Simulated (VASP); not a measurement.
# Ba2Hf2O (P-3m1) in VASP: notebook, part 2 of 2

VASP 6.6.1.

## Step 3: Single point, PBE

This run uses another cell than the first one, of 27.27 Å³/atom.

File INCAR:

```
ALGO = Normal ; EDIFF = 1E-6
ENCUT = 520 ; GGA = PE
ISIF = 2 ; ISMEAR = 0
LASPH = True ; LCHARG = True
LELF = True ; LREAL = False
LVHAR = True ; LWAVE = False
NBANDS = 31 ; NELM = 80
PREC = Accurate ; SIGMA = 0.1
```

File KPOINTS:

```
k-points
0
Gamma
  6 6 2
```

File POSCAR:

```
Ba2Hf2O
1.0
    4.3327165000      0.0000000000      0.0000000000
   -2.1663582500      3.7522425500      0.0000000000
    0.0000000000      0.0000000000      8.3865713900
Ba Hf O
2 2 1
Direct
    0.0000000000      0.0000000000      0.1951103500
    0.0000000000      0.0000000000      0.8048896500
    0.3333333300      0.6666666700      0.5509101700
    0.6666666700      0.3333333300      0.4490898300
    0.0000000000      0.0000000000      0.5000000000
```

Potentials or basis: VASP PAW PBE potentials, release 64 (Ba_sv, Hf_pv, O).

Started as:

```bash
$ cat potpaw_PBE.64/Ba_sv/POTCAR potpaw_PBE.64/Hf_pv/POTCAR potpaw_PBE.64/O/POTCAR > POTCAR
$ mpirun -np 1 vasp_std > vasp.out
```

OUTCAR:

```text
EDIFF = 1E-6
   ENCUT = 520
   GGA = PE
   ISIF = 2
   ISMEAR = 0
   LASPH = True
   LREAL = False
   NELM = 80
   PREC = Accurate

 ion  position               nearest neighbor table
   1  0.000  0.000  0.195-   5 2.56   2 3.27   4 3.29   4 3.29   4 3.29   3 3.89   3 3.89   3 3.89

   2  0.000  0.000  0.805-   5 2.56   1 3.27   3 3.29   3 3.29   3 3.29   4 3.89   4 3.89   4 3.89

   3  0.333  0.667  0.551-   5 2.54   5 2.54   5 2.54   4 2.64   4 2.64   4 2.64   2 3.29   2 3.29
                             2 3.29   1 3.89   1 3.89   1 3.89
   4  0.667  0.333  0.449-   5 2.54   5 2.54   5 2.54   3 2.64   3 2.64   3 2.64   1 3.29   1 3.29
                             1 3.29   2 3.89   2 3.89   2 3.89
   5  0.000  0.000  0.500-   3 2.54   4 2.54   3 2.54   4 2.54   4 2.54   3 2.54   1 2.56   2 2.56

  LATTYP: Found a hexagonal cell.
 ALAT       =     4.3327165000
 C/A-ratio  =     1.9356381591

  Lattice vectors:

 A1 = (   4.3327165000,   0.0000000000,   0.0000000000)
 A2 = (  -2.1663582500,   3.7522425500,   0.0000000000)
 A3 = (   0.0000000000,   0.0000000000,   8.3865713900)

Analysis of symmetry for initial positions (statically):
=====================================================================
 Subroutine PRICEL returns:
 Original cell was already a primitive cell.

 Routine SETGRP: Setting up the symmetry group for a
 hexagonal supercell.

 Subroutine GETGRP returns: Found 12 space group operations
 (whereof 12 operations were pure point group operations)
 out of a pool of 24 trial point group operations.

The static configuration has the point symmetry D_3d.

Analysis of symmetry for dynamics (positions and initial velocities):
=====================================================================
 Subroutine PRICEL returns:
 Original cell was already a primitive cell.

 Routine SETGRP: Setting up the symmetry group for a
 hexagonal supercell.

 Subroutine GETGRP returns: Found 12 space group operations
 (whereof 12 operations were pure point group operations)
 out of a pool of 24 trial point group operations.

The dynamic configuration has the point symmetry D_3d.

 Subroutine INISYM returns: Found 12 space group operations
 (whereof 12 operations are pure point group operations),
 and found     1 'primitive' translations

----------------------------------------------------------------------------------------

                                     Primitive cell

  volume of cell :     136.3439

  direct lattice vectors                    reciprocal lattice vectors
     4.332716500  0.000000000  0.000000000     0.230802085  0.133253646  0.000000000
    -2.166358250  3.752242550  0.000000000     0.000000000  0.266507292  0.000000000
     0.000000000  0.000000000  8.386571390     0.000000000  0.000000000  0.119238239

  length of vectors
     4.332716500  4.332716494  8.386571390     0.266507291  0.266507292  0.119238239

  position of ions in fractional coordinates (direct lattice)
     0.000000000  0.000000000  0.195110350
     0.000000000  0.000000000  0.804889650
     0.333333330  0.666666670  0.550910170
     0.666666670  0.333333330  0.449089830
     0.000000000  0.000000000  0.500000000

  ion indices of the primitive-cell ions
[... 37 lines left out ...]
  0.333333 -0.000000  0.000000      6.000000
  0.500000  0.000000  0.000000      3.000000
  0.166667  0.166667  0.000000      6.000000
  0.333333  0.166667  0.000000     12.000000
  0.333333  0.333333  0.000000      2.000000
  0.000000  0.000000  0.500000      1.000000
  0.166667 -0.000000  0.500000      6.000000
  0.333333 -0.000000  0.500000      6.000000
  0.500000  0.000000  0.500000      3.000000
  0.166667  0.166667  0.500000      6.000000
  0.333333  0.166667  0.500000     12.000000
  0.333333  0.333333  0.500000      2.000000
   k-points           NKPTS =     14   k-points in BZ     NKDIM =     14   number of bands    NBANDS=     31
   number of dos      NEDOS =    301   number of ions     NIONS =      5
   total plane-waves  NPLWV =  65536
   dimension x,y,z NGX =    32 NGY =   32 NGZ =   64
   dimension x,y,z NGXF=    64 NGYF=   64 NGZF=  128
   ions per type =               2   2   1
   NGX,Y,Z   is equivalent  to a cutoff of  12.28, 12.28, 12.69 a.u.
   NGXF,Y,Z  is equivalent  to a cutoff of  24.56, 24.56, 25.37 a.u.
 SYSTEM =  unknown system
   PREC   = accura    normal or accurate (medium, high low for compatibility)
   ISTART =      0    job   : 0-new  1-cont  2-samecut
   ICHARG =      2    charge: 1-file 2-atom 10-const
   ISPIN  =      1    spin polarized calculation?
   LNONCOLLINEAR =      F non collinear calculations
   LSORBIT =      F    spin-orbit coupling
   LASPH  =      T    aspherical Exc in radial PAW
   ENCUT  =  520.0 eV  38.22 Ry    6.18 a.u.   8.06  8.06 15.59*2*pi/ulx,y,z
   NELM   =     80;   NELMIN=  2; NELMDL= -5     # of ELM steps
   EDIFF  = 0.1E-05   stopping-criterion for ELM
   LREAL  =      F    real-space projection
   EDIFFG = 0.1E-04   stopping-criterion for IOM
   NSW    =      0    number of steps for IOM
   IBRION =     -1    ionic relax: 0-MD 1-quasi-New 2-CG
   NFREE  =      0    steps in history (QN), initial steepest desc. (CG)
   ISIF   =      2    stress and relaxation
   ISYM   =      2    0-nonsym 1-usesym 2-fastsym
   POTIM  = 0.5000    time-step for ionic-motion
   TEBEG  =    0.0;   TEEND  =   0.0 temperature during run
   PSTRESS=    0.0 pullay stress
   NELECT =      46.0000    total number of electrons
   NUPDOWN=      -1.0000    fix difference up-down
   EMIN   =  10.00;   EMAX   =-10.00  energy-range for DOS
   EFERMI =   0.00;   METHOD = LEGACY
   ISMEAR =     0;   SIGMA  =   0.10  broadening in eV -4-tet -1-fermi 0-gaus
   EFERMI_NEDOS =   21; number of points for ismear=-14 and -15
   IALGO  =     38    algorithm
   IMIX   =      4    mixing-type and parameters
     AMIX     =   0.40;   BMIX     =  1.00
     AMIX_MAG =   1.60;   BMIX_MAG =  1.00
  volume/ion in A,a.u.               =      27.27       184.02
  Fermi-wavevector in a.u.,A,eV,Ry     =   1.139678  2.153679 17.672150  1.298866
  Thomas-Fermi vector in A             =   2.276381
   LORBIT       =      0    0 simple, 1 ext, 2 COOP (PROOUT), +10 PAW based schemes
   GGA     = PE    functional components
   LHFCALC =     F    Hartree Fock is set to
   AEXX    =    0.0000 exact exchange contribution
   IVDW    =     0    specifies the selected vdW correction
   LEPSILON=     F    determine dielectric tensor
   LRPA    =     F    only Hartree local field effects (RPA)
 non-spin polarized calculation
 Gauss-broadening in eV      SIGMA  =   0.10
  energy-cutoff  :      520.00
  volume of cell :      136.34
 maximum number of plane-waves:      3708
   NGX = 17   NGY = 17   NGZ = 31

 number of electron      46.0000010 magnetization

 Free energy of the ion-electron system (eV)
  ---------------------------------------------------
  ext. energy  EPLUGINS =         0.00000000
  ---------------------------------------------------
  free energy    TOTEN  =       -26.94855047 eV

  energy without entropy =      -26.90283825  energy(sigma->0) =      -26.92569436

 E-fermi :   3.7304     XC(G=0):  -9.6037

 val. band max:        3.7296214295   @ k =   0.3333   0.1667   0.0000
 cond. band min:       3.7347067446   @ k =   0.1667   0.1667   0.5000
 fundamental gap:      0.0050853151
 Fermi energy:         3.7303574555

 k-point     1 :       0.0000    0.0000    0.0000
  band No.  band energies     occupation
      1     -27.4549      2.00000
      2     -27.4549      2.00000
      3     -26.7768      2.00000
      4     -26.7401      2.00000
      5     -26.3220      2.00000
      6     -26.3220      2.00000
[... 465 lines left out ...]
     30       7.2314      0.00000
     31       7.2314      0.00000

------------------------ aborting loop because EDIFF is reached ----------------------------------------

  FORCE on cell =-STRESS in cart. coord.  units (eV):
  Direction    XX          YY          ZZ          XY          YZ          ZX
  --------------------------------------------------------------------------------------
  -------------------------------------------------------------------------------------
  Total        7.3175921      7.3175921     11.1573956     -0.0000000      0.0000000     -0.0000000
  in kB       85.9890506     85.9890503    131.1105954     -0.0000000      0.0000000     -0.0000000
  external PRESSURE =     101.0295654 kB  Pullay stress =       0.0000000 kB

 VOLUME and BASIS-vectors are now :
 -----------------------------------------------------------------------------
  energy-cutoff  :      520.00
  volume of cell :      136.34
      direct lattice vectors                 reciprocal lattice vectors
     4.332716500  0.000000000  0.000000000     0.230802085  0.133253646  0.000000000
    -2.166358250  3.752242550  0.000000000     0.000000000  0.266507292  0.000000000
     0.000000000  0.000000000  8.386571390     0.000000000  0.000000000  0.119238239

 POSITION                                       TOTAL-FORCE (eV/Angst)
 -----------------------------------------------------------------------------------
      0.00000      0.00000      1.63631         0.000000     -0.000000     -0.386018
      0.00000      0.00000      6.75026         0.000000      0.000000      0.386018
     -0.00000      2.50150      4.62025        -0.000000      0.000000      1.117224
      2.16636      1.25075      3.76632         0.000000      0.000000     -1.117224
      0.00000      0.00000      4.19329         0.000000      0.000000      0.000000
 -----------------------------------------------------------------------------------
    total drift:                               -0.000000     -0.000000      0.000000

  FREE ENERGIE OF THE ION-ELECTRON SYSTEM (eV)
  ---------------------------------------------------
  free  energy   TOTEN  =       -26.9485504663 eV

  energy  without entropy=      -26.9028382542  energy(sigma->0) =      -26.92569436
```

stdout:

```text
POSCAR found type information on POSCAR BaHfO
 POSCAR found :  3 types and       5 ions
 scaLAPACK will be used
 LDA part: xc-table for (Slater+PW92), standard interpolation
 POSCAR, INCAR and KPOINTS ok, starting setup
 FFT: planning ... GRIDC
 FFT: planning ... GRID_SOFT
 FFT: planning ... GRID
 WAVECAR not read
 entering main loop
```

It took 68 s on 1 thread of Intel Xeon 6975P-C (Granite Rapids), shared host; peak memory 0.27 GiB.

What came out:

```yaml
Free_energy: -26.9486 eV
Pressure: 10.1 GPa
Largest_force: 1.117 eV/Å
Band_gap_on_the_k_mesh: zero (bands 23 and 24 overlap by 0.02 eV)
```

Forces in eV/Å, atoms in the order of the input:
```
Ba   0.000  0.000 -0.386
Ba   0.000  0.000  0.386
Hf   0.000  0.000  1.117
Hf   0.000  0.000 -1.117
O    0.000  0.000  0.000
```

Caveat: the k points lie up to 0.37 Å⁻¹ apart; spin-orbit coupling is left out, which moves the levels of the heavy elements; forces of over 1 eV/Å act on the atoms, so gaps and moduli don't describe the material at rest.

## Step 4: Relaxation of cell and atoms, PBE

This run uses another cell than the first one, of 27.27 Å³/atom.

File INCAR:

```
PREC     = Accurate       # precision mode
ENCUT    = 600            # plane-wave cutoff, eV
EDIFF    = 1E-6           # SCF threshold, eV
ISMEAR   = 0              # smearing method
SIGMA    = 0.1            # smearing width, eV
LREAL    = False          # projectors in reciprocal space
LASPH    = True           # aspherical terms in the spheres
NELM     = 80             # most SCF steps
ALGO     = Normal         # electronic algorithm
ISIF     = 3              # what is computed and relaxed
LWAVE    = False          # write WAVECAR
LCHARG   = False          # write CHGCAR
GGA      = PE             # functional
IBRION   = 2              # ionic algorithm
NSW      = 90             # ionic steps
EDIFFG   = -0.04          # ionic threshold
```

File KPOINTS:

```
Automatic mesh
0
Gamma
  6 6 2
```

POSCAR is that of step 3.

Started as:

```bash
$ cat potpaw_PBE.64/Ba_sv/POTCAR potpaw_PBE.64/Hf_pv/POTCAR potpaw_PBE.64/O/POTCAR > POTCAR
$ mpirun -np 1 vasp_std > vasp.out
```

It took 46 min on 1 thread of Intel Xeon 6975P-C (Granite Rapids), shared host; peak memory 0.36 GiB.

Results (log left out):

```
Free energy                           : -30.7668 eV
Relaxed volume                        : 26.27 Å³/atom
Relaxed cell                          : a = 3.536 Å, b = 3.536 Å, c = 12.130 Å, α = 90.00°, β = 90.00°, γ = 120.00°
Space group after relaxing (to 0.1 Å) : P-3m1 (No. 164)
Energy gained by relaxing             : 763.2 meV/atom
Ionic steps                           : 43
Pressure after relaxing               : 0.0 GPa
Largest force after relaxing          : 0.029 eV/Å
Band gap on the k mesh                : zero (bands 23 and 24 overlap by 0.30 eV)
```

Forces in eV/Å, atoms in the order of the input:
```
Ba   0.000  0.000 -0.010
Ba   0.000  0.000  0.010
Hf   0.000  0.000 -0.029
Hf   0.000  0.000  0.029
O    0.000  0.000  0.000
```

Step by step:
| step | energy change (eV) | largest force (eV/Å) | pressure (GPa) | volume (Å³) |
| --- | --- | --- | --- | --- |
| 1 | 0.0000 | 1.1168 | 10.08 | 136.34 |
| 3 | -0.9081 | 0.6719 | -0.50 | 166.26 |
| 5 | -1.6303 | 0.3495 | -1.23 | 168.02 |
| 7 | -1.8042 | 2.0267 | -1.61 | 167.16 |
| 9 | -2.1405 | 2.1508 | -1.60 | 164.87 |
| 11 | -1.4526 | 1.0097 | 2.16 | 142.47 |
| 13 | -2.7287 | 1.6690 | -0.82 | 156.49 |
| 15 | -2.9854 | 0.8468 | 0.96 | 152.24 |
| 17 | -3.0880 | 0.4575 | -2.04 | 158.07 |
| 19 | -3.2197 | 0.4498 | -1.68 | 154.94 |
| 21 | -3.6414 | 0.7828 | 0.41 | 141.05 |
| 23 | -3.6301 | 0.9705 | 1.48 | 138.12 |
| 25 | -3.6427 | 1.1023 | 2.28 | 134.26 |
| 27 | -3.7299 | 0.2424 | 0.36 | 133.39 |
| 29 | -3.7941 | 0.1341 | -0.29 | 134.69 |
| 31 | -3.8020 | 0.1157 | -0.59 | 135.29 |
| 33 | -3.8073 | 0.1802 | 0.17 | 133.15 |
| 35 | -3.8123 | 0.0828 | -0.11 | 132.52 |
| 37 | -3.8138 | 0.0762 | 0.29 | 131.10 |
| 39 | -3.8151 | 0.0460 | 0.15 | 131.01 |
| 41 | -3.8153 | 0.0533 | 0.07 | 130.95 |
| 43 | -3.8162 | 0.0289 | -0.02 | 131.35 |

Final structure:
```xyz
5
Lattice="3.5360 0.0000 0.0000 -1.7680 3.0623 0.0000 0.0000 0.0000 12.1302" Properties=species:S:1:pos:R:3 pbc="T T T"
Ba    0.0000    0.0000    1.8839
Ba    0.0000    0.0000   10.2463
Hf    0.0000    2.0415    7.1640
Hf    1.7680    1.0208    4.9662
O     0.0000    0.0000    6.0651
```

Levels at points of the mesh, in eV from the Fermi level:
```csv
k point,band 20,band 21,band 22,band 23,band 24,band 25,band 26,band 27
"(0.00, 0.00, 0.00)",-1.73,-1.48,-0.22,-0.21,-0.21,0.38,0.65,1.60
"(0.50, 0.00, 0.00)",-1.70,-1.38,-1.09,-0.97,0.17,0.29,0.43,1.42
"(0.00, 0.00, 0.50)",-2.51,-0.76,-0.46,-0.22,-0.22,0.47,0.82,1.66
"(0.50, 0.00, 0.50)",-1.73,-1.33,-1.12,-0.97,0.09,0.10,1.36,1.45
```

Caveat: the k points lie up to 0.34 Å⁻¹ apart in the final cell; a cell axis changed by over 15 % at a fixed basis, so the end point is rough; spin-orbit coupling is left out, which moves the levels of the heavy elements.

## Step 5: Summary

```tsv
task	cell	cutoff (eV)	gap on the mesh (eV)	pressure (GPa)	largest force (eV/Å)
single point	a = 3.516, b = 3.516, c = 12.460 Å, angles 90.0, 90.0, 120.0°, 5 atoms, atomic positions A	520	none	0.0	0.19
single point	a = 4.333, b = 4.333, c = 8.387 Å, angles 90.0, 90.0, 120.0°, 5 atoms, atomic positions B	520	none	10.1	1.12
relaxation of cell and atoms	relaxed from a = 4.333, b = 4.333, c = 8.387 Å, angles 90.0, 90.0, 120.0°, 5 atoms, atomic positions B	600	none	0.0	0.03
```

Alike in all rows: level PBE; potentials or basis VASP PAW PBE potentials, release 64 (Ba_sv, Hf_pv, O); no spin polarisation; k mesh 6 × 6 × 2; smearing gaussian 0.1 eV.

Caveats: some runs use coarse meshes; spin-orbit coupling is left out, which moves the levels of the heavy elements; forces of over 1 eV/Å act on the atoms, so gaps and moduli don't describe the material at rest (at least some runs); a cell axis changed by over 15 % at a fixed basis, so the end point is rough (at least some runs).

Total energies depend on the potentials used, so only differences within one code and one set of settings carry meaning.

The gap in the log of VASP goes by the Fermi energy; the results here count the filled bands.